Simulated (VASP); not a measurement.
Input of a VASP 6.6.1 run:

INCAR

```
SYSTEM = Mg2BeS3
ALGO = Normal ; EDIFF = 1E-6
ENCUT = 600 ; GGA = PE
GGA_COMPAT = .False. ; ISIF = 2
ISMEAR = 0 ; LASPH = .True.
LCHARG = .False. ; LREAL = .False.
LWAVE = .False. ; NBANDS = 21
NELM = 120 ; PREC = Accurate
SIGMA = 0.15
```

The input KPOINTS:

```
k-points
0
Gamma
  3 3 2
  0 0 0
```

POSCAR

```
Mg2BeS3
1.0
    4.5138910955      0.0000000000      0.0000000000
    0.0000000000      3.7178696913      0.0000000000
    0.0000000000      0.0000000000      7.2635364418
Mg Be S
2 1 3
Direct
    0.5000000000      0.0000000000      0.7759387207
    0.5000000000      0.0000000000      0.2240612793
    0.0000000000      0.0000000000      0.5000000000
    0.2522825042      0.5000000000      0.5000000000
    0.7477174958      0.5000000000      0.5000000000
    0.5000000000      0.5000000000      0.0000000000
```

Potentials or basis: VASP PAW PBE potentials, release 64 (Mg, Be, S).

Command:

```sh
$ cat potpaw_PBE.64/Mg/POTCAR potpaw_PBE.64/Be/POTCAR potpaw_PBE.64/S/POTCAR > POTCAR
$ mpirun -np 1 vasp_std > vasp.out
```

Q: What does it give for the pressure?

A: -0.2 GPa.

Q: Estimate the band gap on the k mesh.

A: 0.43 eV.

Forces on the atoms (eV/Å):
```
Mg   0.000  0.000  0.024
Mg   0.000  0.000 -0.024
Be   0.000  0.000  0.000
S    0.003  0.000  0.000
S   -0.003  0.000  0.000
S    0.000  0.000  0.000
```

Caveat: the k points lie up to 0.56 Å⁻¹ apart; semilocal functionals underestimate gaps, and a narrow one can read as zero. A k mesh can miss the band edges.

The PBE single point behind this (6 atoms in its input) took 24 s on one MPI rank of Intel Xeon 8481C. The host was shared with other jobs, which can slow a run.
